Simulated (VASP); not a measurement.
# InP (F-43m) in VASP: elastic constants with PBEsol

Aim: the elastic constants of InP with PBEsol.

Program: VASP 6.6.1. These are calculated values, not measurements. Logs are shortened: lines on timing, memory, paths and dates and some standing lists are left out, and cuts for length are marked.

## Step 1: The cell of the first run

It takes space group F-43m (No. 216, cubic). The conventional cell has a = 5.878 Å, b = 5.878 Å, c = 5.878 Å, α = 90.00°, β = 90.00°, γ = 90.00°. Within 3.4 Å of In (site symmetry -43m) lie 4 P at 2.55 Å. P (site symmetry -43m) has 4 In at 2.55 Å within 3.4 Å.

## Step 2: Elastic constants, PBEsol

INCAR reads:

```
PREC = Accurate
ENCUT = 500
EDIFF = 1E-8
ISMEAR = 0
SIGMA = 0.01
LREAL = F
LASPH = T
NELM = 120
ALGO = Normal
ISIF = 3
LWAVE = F
LCHARG = T
GGA = PS
IBRION = 6
NFREE = 2
POTIM = 0.015
NSW = 1
GGA_COMPAT = F
```

KPOINTS reads:

```
Automatic mesh
0
Gamma
  10 10 10
```

POSCAR reads:

```
InP
1.0
    0.0000000000      2.9391977088      2.9391977088
    2.9391977088      0.0000000000      2.9391977088
    2.9391977088      2.9391977088      0.0000000000
In P
1 1
Direct
    0.0000000000      0.0000000000      0.0000000000
    0.2500000000      0.2500000000      0.2500000000
```

Potentials or basis: VASP PAW PBE potentials, release 64 (In_d, P).

Started as:

```
$ cat potpaw_PBE.64/In_d/POTCAR potpaw_PBE.64/P/POTCAR > POTCAR
$ mpirun -np 1 vasp_std > vasp.out
```

OUTCAR:

```text
PREC = Accurate
   ENCUT = 500
   EDIFF = 1E-8
   ISMEAR = 0
   LREAL = F
   LASPH = T
   NELM = 120
   ISIF = 3
   GGA = PS
   IBRION = 6
   NFREE = 2
   POTIM = 0.015
   NSW = 1

 ion  position               nearest neighbor table
   1  0.000  0.000  0.000-   2 2.55   2 2.55   2 2.55   2 2.55
   2  0.250  0.250  0.250-   1 2.55   1 2.55   1 2.55   1 2.55

  LATTYP: Found a face centered cubic cell.
 ALAT       =     5.8783954176

  Lattice vectors:

 A1 = (   0.0000000000,   2.9391977088,   2.9391977088)
 A2 = (   2.9391977088,   0.0000000000,   2.9391977088)
 A3 = (   2.9391977088,   2.9391977088,   0.0000000000)

Analysis of symmetry for initial positions (statically):
=====================================================================
 Subroutine PRICEL returns:
 Original cell was already a primitive cell.

 Routine SETGRP: Setting up the symmetry group for a
 face centered cubic supercell.

 Subroutine GETGRP returns: Found 24 space group operations
 (whereof 24 operations were pure point group operations)
 out of a pool of 48 trial point group operations.

The static configuration has the point symmetry T_d .

Analysis of symmetry for dynamics (positions and initial velocities):
=====================================================================
 Subroutine PRICEL returns:
 Original cell was already a primitive cell.

 Routine SETGRP: Setting up the symmetry group for a
 face centered cubic supercell.

 Subroutine GETGRP returns: Found 24 space group operations
 (whereof 24 operations were pure point group operations)
 out of a pool of 48 trial point group operations.

The dynamic configuration has the point symmetry T_d .

 Subroutine INISYM returns: Found 24 space group operations
 (whereof 24 operations are pure point group operations),
 and found     1 'primitive' translations

[... 711 lines left out ...]
  band No.  band energies     occupation
      1      -9.2842      2.00000
      2      -9.0605      2.00000
      3      -9.0575      2.00000
      4      -9.0212      2.00000
      5      -8.9601      2.00000
      6      -4.8253      2.00000
      7       0.2195      2.00000
      8       2.8100      2.00000
      9       3.0677      2.00000
     10       7.1418      0.00000
     11       7.9341      0.00000
     12      11.7494      0.00000
     13      12.4283      0.00000

 [... further k-points ...]
[... 5 lines left out ...]
  --------------------------------------------------------------------------------------
  -------------------------------------------------------------------------------------
  Total       -0.0030407     -0.0005814     -0.0005814      0.0000000      0.1176574      0.0000000
  in kB       -0.0959338     -0.0183415     -0.0183415      0.0000000      3.7120481      0.0000000
  external PRESSURE =      -0.0442056 kB  Pullay stress =       0.0000000 kB
[... 17 lines left out ...]
  FREE ENERGIE OF THE ION-ELECTRON SYSTEM (eV)
  ---------------------------------------------------
  free  energy   TOTEN  =        -9.1557961551 eV

  energy  without entropy=       -9.1557961551  energy(sigma->0) =       -9.15579616

 INTERNAL STRAIN TENSORS FROM STRAINED CELLS
 ============================================

 INTERNAL STRAIN TENSOR FOR ION    1 for displacements in x,y,z  (eV/Angst):
          X           Y           Z          XY          YZ          ZX
  --------------------------------------------------------------------------------
  x    -0.00000     0.00000    -0.00000     0.00000     7.85388     0.00000
  y     0.00000    -0.00000    -0.00000     0.00000     0.00000     7.85498
  z     0.00000     0.00000     0.00000     7.85454     0.00000    -0.00000

 INTERNAL STRAIN TENSORS FROM DISPLACED ATOMS
 ============================================

 INTERNAL STRAIN TENSOR FOR ION    1 for displacements in x,y,z  (eV/Angst):
          X           Y           Z          XY          YZ          ZX
  --------------------------------------------------------------------------------
  x    -0.00000     0.00000     0.00000     0.00000     7.84722     0.00000
  y    -0.00000     0.00000    -0.00000     0.00000     0.00000     7.84722
  z     0.00000     0.00000    -0.00000     7.84722     0.00000     0.00000

 INTERNAL STRAIN TENSOR FOR ION    2 for displacements in x,y,z  (eV/Angst):
          X           Y           Z          XY          YZ          ZX
  --------------------------------------------------------------------------------
  x     0.00000    -0.00000    -0.00000     0.00000    -7.84407     0.00000
  y     0.00000     0.00000     0.00000     0.00000     0.00000    -7.84407
  z    -0.00000    -0.00000     0.00000    -7.84407     0.00000     0.00000

 Eigenvectors and eigenvalues of the dynamical matrix
 ----------------------------------------------------

   1 f  =    8.851811 THz    55.617570 2PiTHz  295.264637 cm-1    36.608133 meV
             X         Y         Z           dx          dy          dz
      0.000000  0.000000  0.000000     0.000000    0.460990    0.000000
      1.469599  1.469599  1.469599     0.000000   -0.887405    0.000000
[... 21 lines left out ...]
   6 f/i=    0.000662 THz     0.004161 2PiTHz    0.022092 cm-1     0.002739 meV
             X         Y         Z           dx          dy          dz
      0.000000  0.000000  0.000000     0.000000    0.000000    0.887405
      1.469599  1.469599  1.469599     0.000000    0.000000    0.460990

--------------------------------------------------------------------------------------------------------

 ELASTIC MODULI CONTR FROM IONIC RELAXATION (kBar)
 Direction    XX          YY          ZZ          XY          YZ          ZX
 --------------------------------------------------------------------------------
 XX          -0.0000      0.0000      0.0000     -0.0000      0.0000      0.0000
 YY           0.0000     -0.0000      0.0000     -0.0000     -0.0000     -0.0000
 ZZ           0.0000      0.0000     -0.0000      0.0000     -0.0000      0.0000
 XY          -0.0000     -0.0000      0.0000   -248.2952     -0.0000     -0.0000
 YZ           0.0000     -0.0000     -0.0000     -0.0000   -248.2952      0.0000
 ZX           0.0000     -0.0000      0.0000     -0.0000      0.0000   -248.2952
 --------------------------------------------------------------------------------

 TOTAL ELASTIC MODULI (kBar)
 Direction    XX          YY          ZZ          XY          YZ          ZX
 --------------------------------------------------------------------------------
 XX         942.8921    526.4273    526.4273     -0.0000      0.0000      0.0000
 YY         526.4273    942.8921    526.4273     -0.0000     -0.0000     -0.0000
 ZZ         526.4273    526.4273    942.8921      0.0000     -0.0000      0.0000
 XY          -0.0000     -0.0000      0.0000    432.9277     -0.0000     -0.0000
 YZ           0.0000     -0.0000     -0.0000     -0.0000    432.9277      0.0000
 ZX           0.0000     -0.0000      0.0000     -0.0000      0.0000    432.9277
 --------------------------------------------------------------------------------
```

stdout:

```text
POSCAR found type information on POSCAR InP
 POSCAR found :  2 types and       2 ions
 scaLAPACK will be used
 -----------------------------------------------------------------------------
|                                                                             |
|                                                                             |
|     You enforced a specific xc type in the INCAR file but a different       |
|     I HOPE YOU KNOW WHAT YOU ARE DOING!                                     |
[... 32 lines left out ...]
 Finite differences progress:
 bond charge predicted
 Finite differences progress:
 bond charge predicted
 Finite differences progress:
 bond charge predicted
 Finite differences progress:
 bond charge predicted
 Finite differences progress:
 bond charge predicted
 Finite differences progress:
 bond charge predicted
 Finite differences progress:
```

It took 28 min on 1 thread of Oxide Virtual Turin-like, shared host; peak memory 0.39 GiB.

What came out:

| Property | Result |
| --- | --- |
| Elastic constants C11, C12, C44 | 94, 53, 43 GPa |
| Voigt bulk modulus | 67 GPa |
| Highest phonon frequency at Γ, LO-TO splitting left out | 295 cm⁻¹ |

Phonon frequencies in cm⁻¹ (negative: imaginary):
```
              q point        frequencies
(0.000, 0.000, 0.000)  0 0 0 295 295 295
```

Elastic tensor in Voigt notation (GPa, in the Cartesian axes of the cell as first typed):
```
94 53 53  0  0  0
53 94 53  0  0  0
53 53 94  0  0  0
 0  0  0 43  0  0
 0  0  0  0 43  0
 0  0  0  0  0 43
```

Clamped-ion elastic tensor (GPa):
```
94 53 53  0  0  0
53 94 53  0  0  0
53 53 94  0  0  0
 0  0  0 68  0  0
 0  0  0  0 68  0
 0  0  0  0  0 68
```

Caveat: the PAW data sets were made with another functional, which shifts forces and pressure a little; spin-orbit coupling is left out, which moves the levels of the heavy elements.
